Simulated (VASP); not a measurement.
# Al2O3 in VASP: further runs

Al2O3 is run at these levels: PBE+D3(BJ); tasks: single point, relaxation of cell and atoms.

All numbers are computed with VASP 6.6.1; they aren't measurements. Logs are shortened: lines on timing, memory, paths and dates and some standing lists are left out, and cuts for length are marked.

## Step 1: The cell of the first run

The typed cell holds 10 atoms: a = 3.038 Å, b = 3.524 Å, c = 8.982 Å, α = 90.00°, β = 90.00°, γ = 90.00°.

## Step 2: Single point, PBE+D3(BJ)

INCAR reads:

```
SYSTEM = Al2O3
PREC = Accurate ; ENCUT = 520
EDIFF = 1E-6 ; ISMEAR = 0
SIGMA = 0.02 ; LREAL = .False.
LASPH = .True. ; NELM = 100
ALGO = Normal ; ISIF = 2
LWAVE = .False. ; LCHARG = .False.
GGA = PE ; IVDW = 12
NBANDS = 35
```

KPOINTS reads:

```
regular mesh
0
Gamma
  8 6 4
  0 0 0
```

POSCAR reads:

```
Al2O3
1.0
    3.0380624684     -0.0000015492      0.0000031452
   -0.0000019393      3.5236498405      0.0000261327
   -0.0000009818      0.0001068956      8.9824489502
Al O
4 6
Direct
    0.2431400588      0.7650520046      0.8714428483
    1.2431415107      0.7650241738      0.3062026749
   -0.2568600151      0.5040820568      0.5888294673
    0.7431397197      0.2618657030      0.0888288561
    0.7431410373      0.7507295006      0.4090562583
    0.7431389276      0.7616903466      0.0888386153
    0.2431396354      0.2756017122      0.5888436385
   -0.2568596977      0.7507541085      0.7685996015
    0.2431388176      0.2609584282      0.9462781894
    0.2431400057      0.2609419656      0.2313798505
```

Potentials or basis: VASP PAW PBE potentials, release 64 (Al, O).

Command:

```bash
cat potpaw_PBE.64/Al/POTCAR potpaw_PBE.64/O/POTCAR > POTCAR
mpirun -np 1 vasp_std > vasp.out
```

OUTCAR:

```text
SYSTEM = Al2O3
   PREC = Accurate
   ENCUT = 520
   EDIFF = 1E-6
   ISMEAR = 0
   LREAL = .False.
   LASPH = .True.
   NELM = 100
   ISIF = 2
   GGA = PE
   IVDW = 12
 IVDW          = 12

 ion  position               nearest neighbor table
   1  0.243  0.765  0.871-   8 1.78   8 1.78   9 1.87   9 1.90   6 2.47   6 2.47   4 3.03   4 3.03
                             4 3.04   4 3.04   3 3.10   3 3.10
   2  0.243  0.765  0.306-   5 1.78   5 1.78  10 1.87  10 1.90   6 2.47   6 2.47   4 3.03   4 3.03
                             4 3.04   4 3.04   3 3.10   3 3.10
   3  0.743  0.504  0.589-   7 1.72   7 1.72   5 1.83   8 1.83   1 3.10   1 3.10   2 3.10   2 3.10

   4  0.743  0.262  0.089-   6 1.76   6 1.76   9 1.99  10 1.99   9 1.99  10 1.99   2 3.03   2 3.03
                             1 3.03   1 3.03   2 3.04   2 3.04   1 3.04   1 3.04
   5  0.743  0.751  0.409-   2 1.78   2 1.78   3 1.83
   6  0.743  0.762  0.089-   4 1.76   4 1.76   2 2.47   2 2.47   1 2.47   1 2.47
   7  0.243  0.276  0.589-   3 1.72   3 1.72
   8  0.743  0.751  0.769-   1 1.78   1 1.78   3 1.83
   9  0.243  0.261  0.946-   1 1.87   1 1.90   4 1.99   4 1.99
  10  0.243  0.261  0.231-   2 1.87   2 1.90   4 1.99   4 1.99

  LATTYP: Found a simple monoclinic cell.
 ALAT       =     3.5236498406
 B/A-ratio  =     0.8621919333
 C/A-ratio  =     2.5491888687
 COS(beta)  =    -0.0000193169

  Lattice vectors:

 A1 = (  -0.0000019393,   3.5236498405,   0.0000261327)
 A2 = (   3.0380624684,  -0.0000015492,   0.0000031452)
 A3 = (   0.0000009818,  -0.0001068956,  -8.9824489502)

Analysis of symmetry for initial positions (statically):
=====================================================================
 Subroutine PRICEL returns:
 Original cell was already a primitive cell.

 Routine SETGRP: Setting up the symmetry group for a
 simple monoclinic supercell.

 Subroutine GETGRP returns: Found  2 space group operations
 (whereof  1 operations were pure point group operations)
 out of a pool of  4 trial point group operations.

The static configuration has the point symmetry C_1 .
 The point group associated with its full space group is C_1h.

Analysis of symmetry for dynamics (positions and initial velocities):
=====================================================================
 Subroutine PRICEL returns:
 Original cell was already a primitive cell.

 Routine SETGRP: Setting up the symmetry group for a
 simple monoclinic supercell.

 Subroutine GETGRP returns: Found  2 space group operations
 (whereof  1 operations were pure point group operations)
 out of a pool of  4 trial point group operations.

The dynamic configuration has the point symmetry C_1 .
 The point group associated with its full space group is C_1h.

 Subroutine INISYM returns: Found  2 space group operations
 (whereof  1 operations are pure point group operations),
 and found     1 'primitive' translations

----------------------------------------------------------------------------------------

                                     Primitive cell

  volume of cell :      96.1577

  direct lattice vectors                    reciprocal lattice vectors
     3.038062468 -0.000001549  0.000003145     0.329157155  0.000000181  0.000000036
    -0.000001939  3.523649841  0.000026133     0.000000145  0.283796644 -0.000003377
    -0.000000982  0.000106896  8.982448950    -0.000000115 -0.000000826  0.111328214

  length of vectors
     3.038062468  3.523649841  8.982448951     0.329157155  0.283796644  0.111328214

  position of ions in fractional coordinates (direct lattice)
     0.243140059  0.765052005  0.871442848
     0.243141511  0.765024174  0.306202675
     0.743139985  0.504082057  0.588829467
     0.743139720  0.261865703  0.088828856
     0.743141037  0.750729501  0.409056258
     0.743138928  0.761690347  0.088838615
     0.243139635  0.275601712  0.588843639
     0.743140302  0.750754108  0.768599601
     0.243138818  0.260958428  0.946278189
     0.243140006  0.260941966  0.231379850

  ion indices of the primitive-cell ions
   primitive index   ion index
                 1           1
                 2           2
                 3           3
                 4           4
                 5           5
                 6           6
                 7           7
                 8           8
                 9           9
                10          10

----------------------------------------------------------------------------------------

 KPOINTS: regular mesh

Automatic generation of k-mesh.
 Grid dimensions read from file:
 generate k-points for:    8    6    4

 Generating k-lattice:

  Cartesian coordinates                     Fractional coordinates (reciprocal lattice)
     0.041144644  0.000000023  0.000000004     0.125000000  0.000000000  0.000000000
     0.000000024  0.047299441 -0.000000563    -0.000000000  0.166666667  0.000000000
    -0.000000029 -0.000000206  0.027832054     0.000000000  0.000000000  0.250000000

  Length of vectors
     0.041144644  0.047299441  0.027832054

  Shift w.r.t. Gamma in fractional coordinates (k-lattice)
     0.000000000  0.000000000  0.000000000

 Subroutine IBZKPT returns following result:
 ===========================================

 Found     70 irreducible k-points:

 Following reciprocal coordinates:
            Coordinates               Weight
  0.000000  0.000000  0.000000      1.000000
  0.125000  0.000000  0.000000      2.000000
  0.250000  0.000000  0.000000      2.000000
  0.375000  0.000000  0.000000      2.000000
  0.500000  0.000000  0.000000      1.000000
  0.000000  0.166667  0.000000      2.000000
[... 16 lines left out ...]
  0.250000  0.000000  0.250000      4.000000
  0.375000 -0.000000  0.250000      4.000000
 [... further k-points ...]
   k-points           NKPTS =     70   k-points in BZ     NKDIM =     70   number of bands    NBANDS=     35
   number of dos      NEDOS =    301   number of ions     NIONS =     10
   total plane-waves  NPLWV =  47040
   dimension x,y,z NGX =    24 NGY =   28 NGZ =   70
   dimension x,y,z NGXF=    48 NGYF=   56 NGZF=  140
   ions per type =               4   6
   NGX,Y,Z   is equivalent  to a cutoff of  13.13, 13.21, 12.96 a.u.
   NGXF,Y,Z  is equivalent  to a cutoff of  26.27, 26.42, 25.91 a.u.
 SYSTEM =  Al2O3
   PREC   = accura    normal or accurate (medium, high low for compatibility)
   ISTART =      0    job   : 0-new  1-cont  2-samecut
   ICHARG =      2    charge: 1-file 2-atom 10-const
   ISPIN  =      1    spin polarized calculation?
   LNONCOLLINEAR =      F non collinear calculations
   LSORBIT =      F    spin-orbit coupling
   LASPH  =      T    aspherical Exc in radial PAW
   ENCUT  =  520.0 eV  38.22 Ry    6.18 a.u.   5.65  6.55 16.70*2*pi/ulx,y,z
   NELM   =    100;   NELMIN=  2; NELMDL= -5     # of ELM steps
   EDIFF  = 0.1E-05   stopping-criterion for ELM
   LREAL  =      F    real-space projection
   EDIFFG = 0.1E-04   stopping-criterion for IOM
   NSW    =      0    number of steps for IOM
   IBRION =     -1    ionic relax: 0-MD 1-quasi-New 2-CG
   NFREE  =      0    steps in history (QN), initial steepest desc. (CG)
   ISIF   =      2    stress and relaxation
   ISYM   =      2    0-nonsym 1-usesym 2-fastsym
   POTIM  = 0.5000    time-step for ionic-motion
   TEBEG  =    0.0;   TEEND  =   0.0 temperature during run
   PSTRESS=    0.0 pullay stress
   NELECT =      48.0000    total number of electrons
   NUPDOWN=      -1.0000    fix difference up-down
   EMIN   =  10.00;   EMAX   =-10.00  energy-range for DOS
   EFERMI =   0.00;   METHOD = LEGACY
   ISMEAR =     0;   SIGMA  =   0.02  broadening in eV -4-tet -1-fermi 0-gaus
   EFERMI_NEDOS =   21; number of points for ismear=-14 and -15
   IALGO  =     38    algorithm
   IMIX   =      4    mixing-type and parameters
     AMIX     =   0.40;   BMIX     =  1.00
     AMIX_MAG =   1.60;   BMIX_MAG =  1.00
  volume/ion in A,a.u.               =       9.62        64.89
  Fermi-wavevector in a.u.,A,eV,Ry     =   1.298655  2.454102 22.946296  1.686505
  Thomas-Fermi vector in A             =   2.429969
   LORBIT       =      0    0 simple, 1 ext, 2 COOP (PROOUT), +10 PAW based schemes
   GGA     = PE    functional components
   LHFCALC =     F    Hartree Fock is set to
   AEXX    =    0.0000 exact exchange contribution
   IVDW    =    12    specifies the selected vdW correction
   LEPSILON=     F    determine dielectric tensor
   LRPA    =     F    only Hartree local field effects (RPA)
 non-spin polarized calculation
 Gauss-broadening in eV      SIGMA  =   0.02
  energy-cutoff  :      520.00
  volume of cell :       96.16
 maximum number of plane-waves:      2622
 NGX is ok and might be reduce to    24
   NGX = 11   NGY = 13   NGZ = 33

 number of electron      47.9999983 magnetization

 Free energy of the ion-electron system (eV)
  ---------------------------------------------------
  ext. energy  EPLUGINS =         0.00000000
  ---------------------------------------------------
  free energy    TOTEN  =       -73.61629710 eV

  energy without entropy =      -73.61629710  energy(sigma->0) =      -73.61629710

 E-fermi :   5.7474     XC(G=0): -10.9787

 val. band max:        5.6206977869   @ k =   0.0000   0.5000   0.5000
 cond. band min:       9.4050629445   @ k =   0.0000   0.0000   0.0000
 fundamental gap:      3.7843651576
 Fermi energy:         5.7474441470

 k-point     1 :       0.0000    0.0000    0.0000
  band No.  band energies     occupation
      1     -14.3557      2.00000
      2     -13.1685      2.00000
      3     -12.7444      2.00000
      4     -11.9532      2.00000
      5     -11.5874      2.00000
      6     -10.6412      2.00000
[... 27 lines left out ...]
     34      18.4142      0.00000
     35      18.9506      0.00000
[... 843 lines left out ...]
      5     -12.0309      2.00000
      6     -10.5362      2.00000
[... 27 lines left out ...]
     34      16.7024      0.00000
     35      17.4063      0.00000

 [... further k-points ...]

------------------------ aborting loop because EDIFF is reached ----------------------------------------

 Edisp (eV)   -2.10053

 E8    (eV) :    -0.7950

  FORCE on cell =-STRESS in cart. coord.  units (eV):
  Direction    XX          YY          ZZ          XY          YZ          ZX
  --------------------------------------------------------------------------------------
  -------------------------------------------------------------------------------------
  Total       0.05847    -0.08982    -0.11086     0.00000    -0.00026     0.00000
  in kB       0.97420    -1.49660    -1.84721     0.00000    -0.00431     0.00000
  external pressure =       -0.79 kB  Pullay stress =        0.00 kB

 VOLUME and BASIS-vectors are now :
 -----------------------------------------------------------------------------
  energy-cutoff  :      520.00
  volume of cell :       96.16
      direct lattice vectors                 reciprocal lattice vectors
     3.038062468 -0.000001549  0.000003145     0.329157155  0.000000181  0.000000036
    -0.000001939  3.523649841  0.000026133     0.000000145  0.283796644 -0.000003377
    -0.000000982  0.000106896  8.982448950    -0.000000115 -0.000000826  0.111328214

 POSITION                                       TOTAL-FORCE (eV/Angst)
 -----------------------------------------------------------------------------------
      0.73867      2.69587      7.82771        -0.000000      0.005933     -0.010346
      0.73868      2.69571      2.75047        -0.000000      0.005944      0.010480
      2.25770      1.77627      5.28915        -0.000000      0.022760      0.000283
      2.25770      0.92273      0.79791        -0.000000      0.002225      0.000189
      2.25771      2.64535      3.67435         0.000000     -0.012184      0.004700
      2.25770      2.68394      0.79801        -0.000000      0.000415     -0.000157
      0.73867      0.97119      5.28927         0.000000     -0.014542     -0.000307
      2.25770      2.64548      6.90393         0.000000     -0.012344     -0.004761
      0.73867      0.91963      8.49990        -0.000000      0.000830      0.009944
      0.73867      0.91949      2.07837         0.000000      0.000962     -0.010025
 -----------------------------------------------------------------------------------
    total drift:                                0.006552     -0.000217     -0.000669

  FREE ENERGIE OF THE ION-ELECTRON SYSTEM (eV)
  ---------------------------------------------------
  free  energy   TOTEN  =       -75.7168221437 eV

  energy  without entropy=      -75.7168221437  energy(sigma->0) =      -75.71682214
```

Wall time 4.9 min (1 thread of Intel Xeon Platinum 8259CL at 2.50GHz (Skylake/Cascade Lake), shared host); peak memory 0.31 GiB.

Results:

```
Free energy                : -75.7168 eV
Pressure                   : -0.1 GPa
Largest force              : 0.023 eV/Å
Band gap on the k mesh     : 3.78 eV (least direct gap 4.33 eV)
Dispersion energy per atom : -0.210 eV
```

Forces in eV/Å, atoms in the order of the input:
```
Al   0.000  0.006 -0.010
Al   0.000  0.006  0.010
Al   0.000  0.023  0.000
Al   0.000  0.002  0.000
O    0.000 -0.012  0.005
O    0.000  0.000  0.000
O    0.000 -0.015  0.000
O    0.000 -0.012 -0.005
O    0.000  0.001  0.010
O    0.000  0.001 -0.010
```

Levels at points of the mesh, in eV from the valence-band top:
| k point | band 20 | band 21 | band 22 | band 23 | band 24 | band 25 | band 26 | band 27 | band 28 | band 29 |
| --- | --- | --- | --- | --- | --- | --- | --- | --- | --- | --- |
| (0.00, 0.00, 0.00) | -1.88 | -1.65 | -1.01 | -0.56 | -0.54 | 3.78 | 6.44 | 6.97 | 7.15 | 8.17 |
| (0.50, 0.00, 0.00) | -1.92 | -1.77 | -1.65 | -0.86 | -0.41 | 5.97 | 7.28 | 8.27 | 8.49 | 8.88 |
| (0.00, 0.50, 0.00) | -2.05 | -1.86 | -1.64 | -1.13 | -0.01 | 7.29 | 7.49 | 7.73 | 7.83 | 8.16 |
| (0.50, 0.50, 0.00) | -1.96 | -1.88 | -1.35 | -1.19 | -0.64 | 6.79 | 8.34 | 9.29 | 9.99 | 10.16 |
| (0.00, 0.00, 0.50) | -1.83 | -1.69 | -1.01 | -0.98 | -0.56 | 4.53 | 5.27 | 7.07 | 8.22 | 8.27 |
| (0.50, 0.00, 0.50) | -1.93 | -1.73 | -1.70 | -0.86 | -0.41 | 5.78 | 7.84 | 8.16 | 8.29 | 9.22 |
| (0.00, 0.50, 0.50) | -2.05 | -1.87 | -1.63 | -1.02 | 0.00 | 7.42 | 7.53 | 7.64 | 7.78 | 8.25 |
| (0.50, 0.50, 0.50) | -1.81 | -1.79 | -1.44 | -1.26 | -0.79 | 7.58 | 8.33 | 9.05 | 9.26 | 9.40 |

## Step 3: Relaxation of cell and atoms, PBE+D3(BJ)

This run uses another cell than the first one, of 9.82 Å³/atom.

INCAR reads:

```
SYSTEM = Al2O3
PREC = Accurate ; ENCUT = 600
EDIFF = 1E-6 ; ISMEAR = 0
SIGMA = 0.02 ; LREAL = .False.
LASPH = .True. ; NELM = 100
ALGO = Normal ; ISIF = 3
LWAVE = .False. ; LCHARG = .False.
GGA = PE ; IVDW = 12
IBRION = 2 ; NSW = 70
EDIFFG = -0.02
```

KPOINTS is that of step 2.

POSCAR reads:

```
Al2O3
1.0
    3.0555526554     -0.0000024387      0.0000247245
   -0.0000029732      3.5404818185     -0.0000856097
    0.0000627194     -0.0001781268      9.0742242559
Al O
4 6
Direct
    0.2431221781      0.7621939027      0.8716222851
    1.2431476039      0.7622156579      0.3060125084
   -0.2568646399      0.5109064086      0.5888123481
    0.7431556698      0.2593974877      0.0888438213
    0.7431432672      0.7500918299      0.4082328475
    0.7431509110      0.7592264097      0.0888812225
    0.2431344870      0.2856684310      0.5888270675
   -0.2568718891      0.7500763418      0.7694091576
    0.2431306284      0.2584588049      0.9468847269
    0.2431517836      0.2584647259      0.2307740151
```

Potentials or basis: VASP PAW PBE potentials, release 64 (Al, O).

Command:

```bash
cat potpaw_PBE.64/Al/POTCAR potpaw_PBE.64/O/POTCAR > POTCAR
mpirun -np 1 vasp_std > vasp.out
```

Wall time 31 min (1 thread of Intel Xeon Platinum 8259CL at 2.50GHz (Skylake/Cascade Lake), shared host); peak memory 0.4 GiB.

The run converged. Its results:

```
Free energy                           : -75.7436 eV
Relaxed volume                        : 9.59 Å³/atom
Relaxed cell                          : a = 3.039 Å, b = 3.523 Å, c = 8.958 Å, α = 90.00°, β = 90.00°, γ = 90.00°
Space group after relaxing (to 0.1 Å) : Pmm2 (No. 25)
Energy gained by relaxing             : 2.6 meV/atom
Ionic steps                           : 16
Pressure after relaxing               : 0.0 GPa
Largest force after relaxing          : 0.009 eV/Å
Band gap on the k mesh                : 3.80 eV (least direct gap 4.35 eV)
Dispersion energy per atom            : -0.211 eV
```

Forces in eV/Å, atoms in the order of the input:
```
Al   0.000 -0.003 -0.009
Al   0.000 -0.003  0.009
Al  -0.002  0.005  0.000
Al   0.000  0.001  0.000
O    0.000 -0.002 -0.003
O    0.000  0.005  0.000
O    0.002 -0.007  0.000
O    0.000 -0.002  0.003
O    0.000  0.003  0.009
O    0.000  0.003 -0.009
```

Stress tensor (GPa, compression positive):
```
-0.01  0.00  0.00
 0.00 -0.10  0.00
 0.00  0.00  0.08
```

The path:
```csv
step,energy change (eV),largest force (eV/Å),pressure (GPa),volume (Å³)
1,0.0000,0.0208,-3.68,98.17
2,-0.0071,0.4234,3.16,94.99
3,-0.0208,0.2373,0.00,96.40
4,-0.0228,0.1067,-0.01,96.18
5,-0.0229,0.0911,-0.01,96.21
6,-0.0238,0.0978,0.00,96.13
7,-0.0238,0.0966,-0.01,96.13
8,-0.0244,0.0582,0.00,96.09
9,-0.0247,0.0510,0.00,96.04
10,-0.0251,0.0319,-0.01,96.00
11,-0.0253,0.0458,-0.01,95.97
12,-0.0256,0.0387,0.02,95.93
13,-0.0258,0.0701,0.07,95.88
14,-0.0260,0.0347,0.00,95.88
15,-0.0260,0.0231,0.01,95.88
16,-0.0261,0.0093,-0.01,95.89
```

Final structure:
```
Al O
1.0
     3.03860    0.00002    0.00000
     0.00002    3.52264    0.00000
     0.00000    0.00004    8.95807
Al O
4 6
Direct
  0.24314 0.76590 0.87126
  0.24314 0.76590 0.30641
  0.74315 0.50217 0.58884
  0.74313 0.26248 0.08883
  0.74314 0.75052 0.40927
  0.74315 0.76227 0.08881
  0.24314 0.27387 0.58883
  0.74314 0.75053 0.76839
  0.24314 0.26153 0.94610
  0.24314 0.26153 0.23156
```

Levels at points of the mesh, in eV from the valence-band top:
```tsv
k point	band 22	band 23	band 24	band 25	band 26	band 27
(0.00, 0.00, 0.00)	-1.02	-0.56	-0.54	3.80	6.45	7.00
(0.50, 0.00, 0.00)	-1.66	-0.87	-0.41	5.98	7.29	8.30
(0.00, 0.50, 0.00)	-1.63	-1.13	-0.01	7.32	7.49	7.73
(0.50, 0.50, 0.00)	-1.35	-1.19	-0.64	6.83	8.35	9.30
(0.00, 0.00, 0.50)	-1.02	-0.99	-0.55	4.55	5.30	7.07
(0.50, 0.00, 0.50)	-1.71	-0.86	-0.41	5.79	7.85	8.18
(0.00, 0.50, 0.50)	-1.63	-1.02	0.00	7.42	7.54	7.63
(0.50, 0.50, 0.50)	-1.44	-1.25	-0.80	7.61	8.38	9.05
```
